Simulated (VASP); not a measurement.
Set up this calculation in VASP 6.6.1, as the native input.

```
Task                   : single point
Functional             : PBEsol
Potentials or basis    : VASP PAW PBE potentials, release 64 (Co, Sn_d)
Cutoff                 : 520 eV
k mesh                 : 12 × 12 × 8
Occupations            : gaussian, width 0.1 eV
Spin                   : no spin polarisation
Dipole correction      : no
Further INCAR settings : ALGO = Fast; EDIFF = 1e-06; NBANDS = 44
```

The structure of CoSn lies in POSCAR:

```
CoSn
1.0
    5.2197158217      0.0000000000      0.0000000000
   -2.6098579108      4.5204065021      0.0000000000
    0.0000000000      0.0000000000      4.2518413221
Co Sn
3 3
Direct
    0.0000000000      0.5000000000      0.0000000000
    0.5000000000      0.5000000000      0.0000000000
    0.5000000000      0.0000000000      0.0000000000
    0.6666666667      0.3333333333      0.5000000000
    0.3333333333      0.6666666667      0.5000000000
    0.0000000000      0.0000000000      0.0000000000
```

This cell differs from its parent crystal: strain along c alone, the other axes held: +2.0 %.

One way to write it, as run:

INCAR

```
SYSTEM = CoSn
PREC = Accurate
ENCUT = 520
EDIFF = 1E-6
ISMEAR = 0
SIGMA = 0.1
LREAL = .FALSE.
LASPH = .TRUE.
NELM = 60
ALGO = Fast
ISIF = 2
LWAVE = .FALSE.
LCHARG = .FALSE.
GGA = PS
NBANDS = 44
```

KPOINTS

```
Automatic mesh
0
G
  12 12 8
  0 0 0
```

Potentials or basis: VASP PAW PBE potentials, release 64 (Co, Sn_d).

The run is started by

```console
$ cat potpaw_PBE.64/Co/POTCAR potpaw_PBE.64/Sn_d/POTCAR > POTCAR
$ mpirun -np 1 vasp_std > vasp.out
```

Results of the run:

```json
{
 "Pressure": "-2.8 GPa",
 "Band gap on the k mesh": "zero (an odd number of electrons rules out a gap without spin polarisation)"
}
```

Caveat: the cell differs from its parent crystal (strain along c alone, the other axes held: +2.0 %); the PAW data sets were made with another functional, which shifts forces and pressure a little; spin-orbit coupling is left out, which moves the levels of the heavy elements; the run has no spin polarisation.

Wall time 3.4 min on 1 thread of Intel(R) Xeon(R) 6975P-C (Granite Rapids) (shared host), peak memory 0.45 GiB.
